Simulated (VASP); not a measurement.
# Rb2Se3I (Fmmm) in VASP: single point with PBE

Aim: the single point of Rb2Se3I with PBE.

All numbers are computed with VASP 6.6.1; they aren't measurements. Logs are shortened: lines on timing, memory, paths and dates and some standing lists are left out, and cuts for length are marked.

**1. The cell of the first run**

It takes space group Fmmm (No. 69, orthorhombic). The conventional cell has a = 9.984 Å, b = 10.040 Å, c = 10.846 Å, α = 90.00°, β = 90.00°, γ = 90.00°. Rb (site symmetry 2/m) has 10 Se at 3.54 to 4.60 Å and 2 I at 3.54 Å within 4.7 Å. Se (site symmetry mmm) has 2 Se at 2.49 Å within 3.3 Å. Se (site symmetry mm2) has 1 Se at 2.49 Å and 1 I at 2.94 Å within 3.3 Å. Within 3.9 Å of I (site symmetry mmm) lie 2 Se at 2.94 Å and 4 Rb at 3.54 Å.

The cell was generated, and may not be a known phase.

**2. Single point, PBE**

Input file INCAR:

```
SYSTEM = Rb2Se3I
  ALGO = Normal
  EDIFF = 1E-6
  ENCUT = 500
  GGA = PE
  GGA_COMPAT = .FALSE.
  ISIF = 2
  ISMEAR = 0
  LASPH = .TRUE.
  LCHARG = .FALSE.
  LREAL = .FALSE.
  LWAVE = .FALSE.
  NBANDS = 30
  NELM = 120
  PREC = Accurate
  SIGMA = 0.2
```

Input file KPOINTS:

```
k-points
0
G
  3 3 3
  0 0 0
```

Input file POSCAR:

```
Rb2Se3I
1.0
    0.0000000000      4.9920596485      5.0198147543
    5.4230249035      0.0000000000      5.0198147543
    5.4230249035      4.9920596485      0.0000000000
Rb Se I
2 3 1
Direct
    0.5000000000      0.0000000000      0.0000000000
    0.0000000000      0.5000000000      0.5000000000
    0.0000000000      0.0000000000      0.0000000000
    0.7708160850      0.2291839150      0.2291839150
    0.2291839150      0.7708160850      0.7708160850
    0.5000000000      0.5000000000      0.5000000000
```

Potentials or basis: VASP PAW PBE potentials, release 64 (Rb_sv, Se, I).

The run is started by

```sh
$ cat potpaw_PBE.64/Rb_sv/POTCAR potpaw_PBE.64/Se/POTCAR potpaw_PBE.64/I/POTCAR > POTCAR
$ mpirun -np 1 vasp_std > vasp.out
```

OUTCAR:

```text
SYSTEM = Rb2Se3I
   EDIFF = 1E-6
   ENCUT = 500
   GGA = PE
   ISIF = 2
   ISMEAR = 0
   LASPH = .TRUE.
   LREAL = .FALSE.
   NELM = 120
   PREC = Accurate

 ion  position               nearest neighbor table
   1  0.500  0.000  0.000-   3 3.54   6 3.54   6 3.54   3 3.54   2 4.99   2 4.99   2 5.02   2 5.02
                             2 5.42   2 5.42
   2  0.000  0.500  0.500-   6 3.54   3 3.54   3 3.54   6 3.54   1 4.99   1 4.99   1 5.02   1 5.02
                             1 5.42   1 5.42
   3  0.000  0.000  0.000-   4 2.49   5 2.49   1 3.54   2 3.54   2 3.54   1 3.54
   4  0.771  0.229  0.229-   3 2.49   6 2.94
   5  0.229  0.771  0.771-   3 2.49   6 2.94
   6  0.500  0.500  0.500-   4 2.94   5 2.94   2 3.54   1 3.54   1 3.54   2 3.54

  LATTYP: Found a face centered orthorhombic cell.
 ALAT       =     9.9841192970
 B/A-ratio  =     1.0055598506
 C/A-ratio  =     1.0863301493

  Lattice vectors:

 A1 = (  -5.4230249035,   0.0000000000,  -5.0198147543)
 A2 = (  -5.4230249035,   4.9920596485,   0.0000000000)
 A3 = (   0.0000000000,   4.9920596485,  -5.0198147543)

Analysis of symmetry for initial positions (statically):
=====================================================================
 Subroutine PRICEL returns:
 Original cell was already a primitive cell.

 Routine SETGRP: Setting up the symmetry group for a
 face centered orthorhombic supercell.

 Subroutine GETGRP returns: Found  8 space group operations
 (whereof  8 operations were pure point group operations)
 out of a pool of  8 trial point group operations.

The static configuration has the point symmetry D_2h.

Analysis of symmetry for dynamics (positions and initial velocities):
=====================================================================
 Subroutine PRICEL returns:
 Original cell was already a primitive cell.

 Routine SETGRP: Setting up the symmetry group for a
 face centered orthorhombic supercell.

 Subroutine GETGRP returns: Found  8 space group operations
 (whereof  8 operations were pure point group operations)
 out of a pool of  8 trial point group operations.

The dynamic configuration has the point symmetry D_2h.

 Subroutine INISYM returns: Found  8 space group operations
 (whereof  8 operations are pure point group operations),
 and found     1 'primitive' translations

[... 86 lines left out ...]
   LREAL  =      F    real-space projection
   EDIFFG = 0.1E-04   stopping-criterion for IOM
   NSW    =      0    number of steps for IOM
   IBRION =     -1    ionic relax: 0-MD 1-quasi-New 2-CG
   NFREE  =      0    steps in history (QN), initial steepest desc. (CG)
   ISIF   =      2    stress and relaxation
   ISYM   =      2    0-nonsym 1-usesym 2-fastsym
   POTIM  = 0.5000    time-step for ionic-motion
   TEBEG  =    0.0;   TEEND  =   0.0 temperature during run
   PSTRESS=    0.0 pullay stress
   NELECT =      43.0000    total number of electrons
   NUPDOWN=      -1.0000    fix difference up-down
   EMIN   =  10.00;   EMAX   =-10.00  energy-range for DOS
   EFERMI =   0.00;   METHOD = LEGACY
   ISMEAR =     0;   SIGMA  =   0.20  broadening in eV -4-tet -1-fermi 0-gaus
   EFERMI_NEDOS =   21; number of points for ismear=-14 and -15
   IALGO  =     38    algorithm
   IMIX   =      4    mixing-type and parameters
     AMIX     =   0.40;   BMIX     =  1.00
     AMIX_MAG =   1.60;   BMIX_MAG =  1.00
  volume/ion in A,a.u.               =      45.30       305.69
  Fermi-wavevector in a.u.,A,eV,Ry     =   0.885424  1.673209 10.666637  0.783976
  Thomas-Fermi vector in A             =   2.006456
   LORBIT       =      0    0 simple, 1 ext, 2 COOP (PROOUT), +10 PAW based schemes
   GGA     = PE    functional components
   LHFCALC =     F    Hartree Fock is set to
   AEXX    =    0.0000 exact exchange contribution
   IVDW    =     0    specifies the selected vdW correction
   LEPSILON=     F    determine dielectric tensor
   LRPA    =     F    only Hartree local field effects (RPA)
 non-spin polarized calculation
 Gauss-broadening in eV      SIGMA  =   0.20
  energy-cutoff  :      500.00
  volume of cell :      271.79
 maximum number of plane-waves:      6910
 NGX is ok and might be reduce to    54

 number of electron      43.0000001 magnetization

 Free energy of the ion-electron system (eV)
  ---------------------------------------------------
  ext. energy  EPLUGINS =         0.00000000
  ---------------------------------------------------
  free energy    TOTEN  =       -17.12052184 eV

  energy without entropy =      -16.95467154  energy(sigma->0) =      -17.03759669

 E-fermi :   0.4444     XC(G=0):  -6.8849

 val. band max:        0.4231566705   @ k =  -0.3333   0.3333   0.3333
 cond. band min:       0.4492130199   @ k =   0.3333  -0.0000   0.0000
 fundamental gap:      0.0260563494
 Fermi energy:         0.4443987151

 k-point     1 :       0.0000    0.0000    0.0000
  band No.  band energies     occupation
      1     -26.5829      2.00000
      2     -26.5788      2.00000
      3     -13.2230      2.00000
      4     -12.3747      2.00000
      5     -11.6532      2.00000
      6     -10.7526      2.00000
[... 253 lines left out ...]
     29       5.5301      0.00000
     30       5.8079      0.00000

------------------------ aborting loop because EDIFF is reached ----------------------------------------

  FORCE on cell =-STRESS in cart. coord.  units (eV):
  Direction    XX          YY          ZZ          XY          YZ          ZX
  --------------------------------------------------------------------------------------
  -------------------------------------------------------------------------------------
  Total        0.8896340      0.2579059      0.2084108      0.0000000      0.0000000      0.0000000
  in kB        5.2442440      1.5203121      1.2285467      0.0000000      0.0000000      0.0000000
  external PRESSURE =       2.6643676 kB  Pullay stress =       0.0000000 kB

 VOLUME and BASIS-vectors are now :
 -----------------------------------------------------------------------------
  energy-cutoff  :      500.00
  volume of cell :      271.79
      direct lattice vectors                 reciprocal lattice vectors
     0.000000000  4.992059648  5.019814754    -0.092199466  0.100159060  0.099605269
     5.423024903  0.000000000  5.019814754     0.092199466 -0.100159060  0.099605269
     5.423024903  4.992059648  0.000000000     0.092199466  0.100159060 -0.099605269

 POSITION                                       TOTAL-FORCE (eV/Angst)
 -----------------------------------------------------------------------------------
      0.00000      2.49603      2.50991         0.000000     -0.000000     -0.000000
      5.42302      2.49603      2.50991        -0.000000      0.000000     -0.000000
      0.00000      0.00000      0.00000         0.000000      0.000000      0.000000
      2.48574      4.99206      5.01981         0.056112      0.000000     -0.000000
      8.36031      4.99206      5.01981        -0.056112      0.000000     -0.000000
      5.42302      4.99206      5.01981         0.000000      0.000000     -0.000000
 -----------------------------------------------------------------------------------
    total drift:                               -0.000000      0.000000     -0.000000

  FREE ENERGIE OF THE ION-ELECTRON SYSTEM (eV)
  ---------------------------------------------------
  free  energy   TOTEN  =       -17.1205218367 eV

  energy  without entropy=      -16.9546715435  energy(sigma->0) =      -17.03759669
```

It took 94 s on 1 thread of Intel Xeon 8481C, shared host; peak memory 0.43 GiB.

What came out:

- Free energy: -17.1205 eV
- Pressure: 0.3 GPa
- Largest force: 0.056 eV/Å
- Band gap on the k mesh: zero (an odd number of electrons rules out a gap without spin polarisation)

Forces on the atoms (eV/Å):
```
Rb   0.000  0.000  0.000
Rb   0.000  0.000  0.000
Se   0.000  0.000  0.000
Se   0.056  0.000  0.000
Se  -0.056  0.000  0.000
I    0.000  0.000  0.000
```

Caveat: spin-orbit coupling is left out, which moves the levels of the heavy elements; an odd number of electrons without spin polarisation forces a metal; a magnetic or distorted state may lie lower.

The gap in the log of VASP goes by the Fermi energy; the results here count the filled bands.